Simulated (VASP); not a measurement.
# Zr3S2 (R32) in VASP: further runs

The runs below take Zr3S2 through single point, with PBE.

Everything below comes from runs of VASP 6.6.1. Logs are shortened: lines on timing, memory, paths and dates and some standing lists are left out, and cuts for length are marked.

## 1. The cell of the first run

The structure is trigonal, space group R32 (No. 155). Conventional cell: a = 5.954 Å, b = 5.954 Å, c = 9.877 Å, α = 90.00°, β = 90.00°, γ = 120.00°. Within 3.5 Å of Zr (site symmetry 2) lie 4 S at 2.58 to 2.59 Å and 8 Zr at 3.29 to 3.48 Å. S (site symmetry 3) has 6 Zr at 2.58 to 2.59 Å and 4 S at 3.26 to 3.44 Å within 3.5 Å.

## 2. Single point, PBE

INCAR

```
PREC = Accurate
ENCUT = 520
EDIFF = 1E-6
ISMEAR = 0
SIGMA = 0.15
LREAL = F
LASPH = T
NELM = 80
ALGO = Normal
ISIF = 2
LWAVE = F
LCHARG = F
GGA = PE
NBANDS = 32
```

KPOINTS

```
regular mesh
0
Gamma
  12 12 12
```

POSCAR

```
Zr3S2
1.0
    2.9768096819      1.7186618712      3.2921869848
   -2.9768096819      1.7186618712      3.2921869848
    0.0000000000     -3.4373237423      3.2921869848
Zr S
3 2
Direct
    0.1621066356      0.8378933644      0.5000000000
    0.5000000000      0.1621066356      0.8378933644
    0.8378933644      0.5000000000      0.1621066356
    0.3347765468      0.3347765468      0.3347765468
    0.6652234532      0.6652234532      0.6652234532
```

Potentials or basis: VASP PAW PBE potentials, release 64 (Zr_sv, S).

Started as:

```console
> cat potpaw_PBE.64/Zr_sv/POTCAR potpaw_PBE.64/S/POTCAR > POTCAR
> mpirun -np 1 vasp_std > vasp.out
```

OUTCAR:

```text
PREC = Accurate
   ENCUT = 520
   EDIFF = 1E-6
   ISMEAR = 0
   LREAL = F
   LASPH = T
   NELM = 80
   ISIF = 2
   GGA = PE

 ion  position               nearest neighbor table
   1  0.162  0.838  0.500-   4 2.58   5 2.58   5 2.59   4 2.59   3 3.29   2 3.29   2 3.41   3 3.41
                             3 3.41   2 3.41   3 3.48   2 3.48
   2  0.500  0.162  0.838-   4 2.58   5 2.58   4 2.59   5 2.59   1 3.29   3 3.29   1 3.41   1 3.41
                             3 3.41   3 3.41   3 3.48   1 3.48
   3  0.838  0.500  0.162-   5 2.58   4 2.58   5 2.59   4 2.59   1 3.29   2 3.29   1 3.41   1 3.41
                             2 3.41   2 3.41   2 3.48   1 3.48
   4  0.335  0.335  0.335-   2 2.58   3 2.58   1 2.58   2 2.59   1 2.59   3 2.59
   5  0.665  0.665  0.665-   3 2.58   2 2.58   1 2.58   3 2.59   1 2.59   2 2.59

  LATTYP: Found a trigonal (rhomboedric) cell.
 ALAT       =     4.7595892315
 COS(alpha) =     0.2176642288

  Lattice vectors:

 A1 = (   2.9768096819,   1.7186618712,   3.2921869848)
 A2 = (  -2.9768096819,   1.7186618712,   3.2921869848)
 A3 = (   0.0000000000,  -3.4373237423,   3.2921869848)

Analysis of symmetry for initial positions (statically):
=====================================================================
 Subroutine PRICEL returns:
 Original cell was already a primitive cell.

 Routine SETGRP: Setting up the symmetry group for a
 trigonal (rhombohedral) supercell.

 Subroutine GETGRP returns: Found  6 space group operations
 (whereof  6 operations were pure point group operations)
 out of a pool of 12 trial point group operations.

The static configuration has the point symmetry D_3 .

Analysis of symmetry for dynamics (positions and initial velocities):
=====================================================================
 Subroutine PRICEL returns:
 Original cell was already a primitive cell.

 Routine SETGRP: Setting up the symmetry group for a
 trigonal (rhombohedral) supercell.

 Subroutine GETGRP returns: Found  6 space group operations
 (whereof  6 operations were pure point group operations)
 out of a pool of 12 trial point group operations.

The dynamic configuration has the point symmetry D_3 .

 Subroutine INISYM returns: Found  6 space group operations
 (whereof  6 operations are pure point group operations),
 and found     1 'primitive' translations

----------------------------------------------------------------------------------------

                                     Primitive cell

  volume of cell :     101.0595

  direct lattice vectors                    reciprocal lattice vectors
     2.976809682  1.718661871  3.292186985     0.167965054  0.096974669  0.101249818
    -2.976809682  1.718661871  3.292186985    -0.167965054  0.096974669  0.101249818
     0.000000000 -3.437323742  3.292186985     0.000000000 -0.193949339  0.101249818

  length of vectors
     4.759589232  4.759589232  4.759589231     0.218787275  0.218787275  0.218787275

  position of ions in fractional coordinates (direct lattice)
     0.162106636  0.837893364  0.500000000
     0.500000000  0.162106636  0.837893364
     0.837893364  0.500000000  0.162106636
     0.334776547  0.334776547  0.334776547
     0.665223453  0.665223453  0.665223453

  ion indices of the primitive-cell ions
   primitive index   ion index
                 1           1
                 2           2
                 3           3
                 4           4
                 5           5

----------------------------------------------------------------------------------------

 KPOINTS: regular mesh

Automatic generation of k-mesh.
 Grid dimensions read from file:
 generate k-points for:   12   12   12

 Generating k-lattice:

  Cartesian coordinates                     Fractional coordinates (reciprocal lattice)
     0.013997088  0.008081222  0.008437485     0.083333333 -0.000000000 -0.000000000
    -0.013997088  0.008081222  0.008437485    -0.000000000  0.083333333 -0.000000000
     0.000000000 -0.016162445  0.008437485    -0.000000000 -0.000000000  0.083333333

  Length of vectors
     0.018232273  0.018232273  0.018232273

  Shift w.r.t. Gamma in fractional coordinates (k-lattice)
     0.000000000  0.000000000  0.000000000

 Subroutine IBZKPT returns following result:
 ===========================================

 Found    189 irreducible k-points:

 Following reciprocal coordinates:
            Coordinates               Weight
  0.000000  0.000000  0.000000      1.000000
  0.083333 -0.000000  0.000000      6.000000
  0.166667  0.000000  0.000000      6.000000
  0.250000 -0.000000  0.000000      6.000000
  0.333333  0.000000  0.000000      6.000000
  0.416667 -0.000000  0.000000      6.000000
[... 16 lines left out ...]
  0.500000  0.166667  0.000000     12.000000
 -0.416667  0.166667 -0.000000     12.000000
 [... further k-points ...]
   k-points           NKPTS =    189   k-points in BZ     NKDIM =    189   number of bands    NBANDS=     32
   number of dos      NEDOS =    301   number of ions     NIONS =      5
   total plane-waves  NPLWV =  46656
   dimension x,y,z NGX =    36 NGY =   36 NGZ =   36
   dimension x,y,z NGXF=    72 NGYF=   72 NGZF=   72
   ions per type =               3   2
   NGX,Y,Z   is equivalent  to a cutoff of  12.57, 12.57, 12.57 a.u.
   NGXF,Y,Z  is equivalent  to a cutoff of  25.15, 25.15, 25.15 a.u.
 SYSTEM =  unknown system
   PREC   = accura    normal or accurate (medium, high low for compatibility)
   ISTART =      0    job   : 0-new  1-cont  2-samecut
   ICHARG =      2    charge: 1-file 2-atom 10-const
   ISPIN  =      1    spin polarized calculation?
   LNONCOLLINEAR =      F non collinear calculations
   LSORBIT =      F    spin-orbit coupling
   LASPH  =      T    aspherical Exc in radial PAW
   ENCUT  =  520.0 eV  38.22 Ry    6.18 a.u.   8.85  8.85  8.85*2*pi/ulx,y,z
   NELM   =     80;   NELMIN=  2; NELMDL= -5     # of ELM steps
   EDIFF  = 0.1E-05   stopping-criterion for ELM
   LREAL  =      F    real-space projection
   EDIFFG = 0.1E-04   stopping-criterion for IOM
   NSW    =      0    number of steps for IOM
   IBRION =     -1    ionic relax: 0-MD 1-quasi-New 2-CG
   NFREE  =      0    steps in history (QN), initial steepest desc. (CG)
   ISIF   =      2    stress and relaxation
   ISYM   =      2    0-nonsym 1-usesym 2-fastsym
   POTIM  = 0.5000    time-step for ionic-motion
   TEBEG  =    0.0;   TEEND  =   0.0 temperature during run
   PSTRESS=    0.0 pullay stress
   NELECT =      48.0000    total number of electrons
   NUPDOWN=      -1.0000    fix difference up-down
   EMIN   =  10.00;   EMAX   =-10.00  energy-range for DOS
   EFERMI =   0.00;   METHOD = LEGACY
   ISMEAR =     0;   SIGMA  =   0.15  broadening in eV -4-tet -1-fermi 0-gaus
   EFERMI_NEDOS =   21; number of points for ismear=-14 and -15
   IALGO  =     38    algorithm
   IMIX   =      4    mixing-type and parameters
     AMIX     =   0.40;   BMIX     =  1.00
     AMIX_MAG =   1.60;   BMIX_MAG =  1.00
  volume/ion in A,a.u.               =      20.21       136.40
  Fermi-wavevector in a.u.,A,eV,Ry     =   1.277310  2.413765 22.198173  1.631520
  Thomas-Fermi vector in A             =   2.409916
   LORBIT       =      0    0 simple, 1 ext, 2 COOP (PROOUT), +10 PAW based schemes
   GGA     = PE    functional components
   LHFCALC =     F    Hartree Fock is set to
   AEXX    =    0.0000 exact exchange contribution
   IVDW    =     0    specifies the selected vdW correction
   LEPSILON=     F    determine dielectric tensor
   LRPA    =     F    only Hartree local field effects (RPA)
 non-spin polarized calculation
 Gauss-broadening in eV      SIGMA  =   0.15
  energy-cutoff  :      520.00
  volume of cell :      101.06
 maximum number of plane-waves:      2741
   NGX = 17   NGY = 17   NGZ = 17

 number of electron      47.9999997 magnetization

 Free energy of the ion-electron system (eV)
  ---------------------------------------------------
  ext. energy  EPLUGINS =         0.00000000
  ---------------------------------------------------
  free energy    TOTEN  =       -39.09803548 eV

  energy without entropy =      -39.06327153  energy(sigma->0) =      -39.08065351

 E-fermi :   8.9637     XC(G=0): -10.9353

 val. band max:        8.9631354149   @ k =   0.0833   0.0833   0.0000
 cond. band min:       8.9637421846   @ k =  -0.0833   0.0833   0.0000
 fundamental gap:      0.0006067697
 Fermi energy:         8.9637037354

 k-point     1 :       0.0000    0.0000    0.0000
  band No.  band energies     occupation
      1     -40.1237      2.00000
      2     -40.0479      2.00000
      3     -40.0479      2.00000
      4     -18.3242      2.00000
      5     -18.3242      2.00000
      6     -18.2736      2.00000
[... 24 lines left out ...]
     31      12.0990      0.00000
     32      12.2919      0.00000

 k-point     2 :       0.0833   -0.0000    0.0000
  band No.  band energies     occupation
      1     -40.1224      2.00000
      2     -40.0513      2.00000
      3     -40.0458      2.00000
      4     -18.3564      2.00000
      5     -18.2997      2.00000
      6     -18.2895      2.00000
[... 24 lines left out ...]
     31      12.2871      0.00000
     32      12.3708      0.00000

 k-point     3 :       0.1667    0.0000    0.0000
  band No.  band energies     occupation
      1     -40.1187      2.00000
      2     -40.0560      2.00000
      3     -40.0446      2.00000
      4     -18.3870      2.00000
      5     -18.3111      2.00000
      6     -18.3045      2.00000
[... 24 lines left out ...]
     31      12.4352      0.00000
     32      12.6438      0.00000

 k-point     4 :       0.2500   -0.0000    0.0000
  band No.  band energies     occupation
      1     -40.1128      2.00000
      2     -40.0622      2.00000
      3     -40.0441      2.00000
      4     -18.4128      2.00000
      5     -18.3264      2.00000
      6     -18.3139      2.00000
[... 654 lines left out ...]
     31      12.3798      0.00000
     32      12.6371      0.00000

 k-point    23 :       0.5000    0.1667    0.0000
  band No.  band energies     occupation
      1     -40.0865      2.00000
      2     -40.0844      2.00000
      3     -40.0476      2.00000
      4     -18.4481      2.00000
      5     -18.3395      2.00000
      6     -18.3250      2.00000
[... 24 lines left out ...]
     31      12.2037      0.00000
     32      12.5250      0.00000

 k-point    24 :      -0.4167    0.1667   -0.0000
  band No.  band energies     occupation
      1     -40.0927      2.00000
      2     -40.0767      2.00000
      3     -40.0493      2.00000
      4     -18.4323      2.00000
      5     -18.3346      2.00000
      6     -18.3183      2.00000
[... 24 lines left out ...]
     31      12.0158      0.00000
     32      12.4518      0.00000

 [... further k-points ...]

------------------------ aborting loop because EDIFF is reached ----------------------------------------

  FORCE on cell =-STRESS in cart. coord.  units (eV):
  Direction    XX          YY          ZZ          XY          YZ          ZX
  --------------------------------------------------------------------------------------
  -------------------------------------------------------------------------------------
  Total       -1.1986261     -1.1986261      3.9664229      0.0000000      0.0000000      0.0000000
  in kB      -19.0027767    -19.0027767     62.8828676      0.0000000      0.0000000      0.0000000
  external PRESSURE =       8.2924381 kB  Pullay stress =       0.0000000 kB

 VOLUME and BASIS-vectors are now :
 -----------------------------------------------------------------------------
  energy-cutoff  :      520.00
  volume of cell :      101.06
      direct lattice vectors                 reciprocal lattice vectors
     2.976809682  1.718661871  3.292186985     0.167965054  0.096974669  0.101249818
    -2.976809682  1.718661871  3.292186985    -0.167965054  0.096974669  0.101249818
     0.000000000 -3.437323742  3.292186985     0.000000000 -0.193949339  0.101249818

 POSITION                                       TOTAL-FORCE (eV/Angst)
 -----------------------------------------------------------------------------------
     -2.01169      0.00000      4.93828         0.081126      0.000000     -0.000000
      1.00584     -1.74217      4.93828        -0.040563      0.070257     -0.000000
      1.00584      1.74217      4.93828        -0.040563     -0.070257     -0.000000
      0.00000      0.00000      3.30644         0.000000     -0.000000     -0.093082
      0.00000      0.00000      6.57012         0.000000      0.000000      0.093082
 -----------------------------------------------------------------------------------
    total drift:                               -0.000000      0.000000     -0.000000

  FREE ENERGIE OF THE ION-ELECTRON SYSTEM (eV)
  ---------------------------------------------------
  free  energy   TOTEN  =       -39.0980354805 eV

  energy  without entropy=      -39.0632715316  energy(sigma->0) =      -39.08065351
```

Run time: 4.5 min. Hardware: 1 thread of Intel Xeon 6975P-C (Granite Rapids), shared host; peak memory 0.55 GiB.

Results:

| Item | Value |
| --- | --- |
| Free energy | -39.0980 eV |
| Pressure | 0.8 GPa |
| Largest force | 0.093 eV/Å |
| Band gap on the k mesh | zero (bands 24 and 25 overlap by 0.24 eV) |

Forces on the atoms (eV/Å):
```
Zr   0.081  0.000  0.000
Zr  -0.041  0.070  0.000
Zr  -0.041 -0.070  0.000
S    0.000  0.000 -0.093
S    0.000  0.000  0.093
```

Caveat: the stress differs along the axes, from -2 to 6 GPa.

## 3. Single point, PBE

INCAR

```
SYSTEM = Zr3S2
ALGO     = Normal         ! electronic algorithm
EDIFF    = 1E-7           ! SCF threshold, eV
ENCUT    = 520            ! plane-wave cutoff, eV
GGA      = PE             ! functional
ISIF     = 2              ! what is computed and relaxed
ISMEAR   = 0              ! smearing method
LASPH    = .TRUE.         ! aspherical terms in the spheres
LCHARG   = .TRUE.         ! write CHGCAR
LELF     = .TRUE.         ! ELF
LREAL    = .FALSE.        ! projectors in reciprocal space
LVHAR    = .TRUE.       
LWAVE    = .FALSE.        ! write WAVECAR
NBANDS   = 32             ! bands
NELM     = 100            ! most SCF steps
PREC     = Accurate       ! precision mode
SIGMA    = 0.15           ! smearing width, eV
```

KPOINTS

```
k-points
0
G
  12 12 12
  0 0 0
```

Changes to POSCAR since step 2:

```diff
@@ -2,5 +2,5 @@
 1.0
-    2.9768096819      1.7186618712      3.2921869848
-   -2.9768096819      1.7186618712      3.2921869848
-    0.0000000000     -3.4373237423      3.2921869848
+    2.8046765515      1.6192807620      3.7086945453
+   -2.8046765515      1.6192807620      3.7086945453
+    0.0000000000     -3.2385615240      3.7086945453
 Zr S
```

Potentials or basis: VASP PAW PBE potentials, release 64 (Zr_sv, S).

Started as:

```console
> cat potpaw_PBE.64/Zr_sv/POTCAR potpaw_PBE.64/S/POTCAR > POTCAR
> mpirun -np 1 vasp_std > vasp.out
```

Wall time 5.7 min (1 thread of Intel Xeon 6975P-C (Granite Rapids), shared host); peak memory 0.58 GiB.

Results (log left out):

| Property | Result |
| --- | --- |
| Free energy | -39.0437 eV |
| Pressure | -0.1 GPa |
| Largest force | 0.075 eV/Å |
| Band gap on the k mesh | zero (bands 24 and 25 overlap by 0.40 eV) |

Forces in eV/Å, atoms in the order of the input:
```
Zr  -0.075  0.000  0.000
Zr   0.038 -0.065  0.000
Zr   0.038  0.065  0.000
S    0.000  0.000 -0.055
S    0.000  0.000  0.055
```

Stress tensor (GPa, compression positive):
```
 3.27  0.00  0.00
 0.00  3.27  0.00
 0.00  0.00 -6.94
```

Levels at points of the mesh, in eV from the Fermi level:
```csv
k point,band 22,band 23,band 24,band 25,band 26,band 27
"(0.00, 0.00, 0.00)",-1.62,0.06,0.06,0.75,0.75,1.56
"(0.50, 0.00, 0.00)",-1.18,-0.78,-0.62,-0.17,0.94,1.64
"(0.50, 0.50, 0.00)",-0.99,-0.95,-0.37,-0.29,1.03,1.85
"(0.50, 0.50, 0.50)",-0.75,-0.13,-0.13,0.56,0.56,1.17
```

Caveat: the stress differs along the axes, from -7 to 3 GPa.
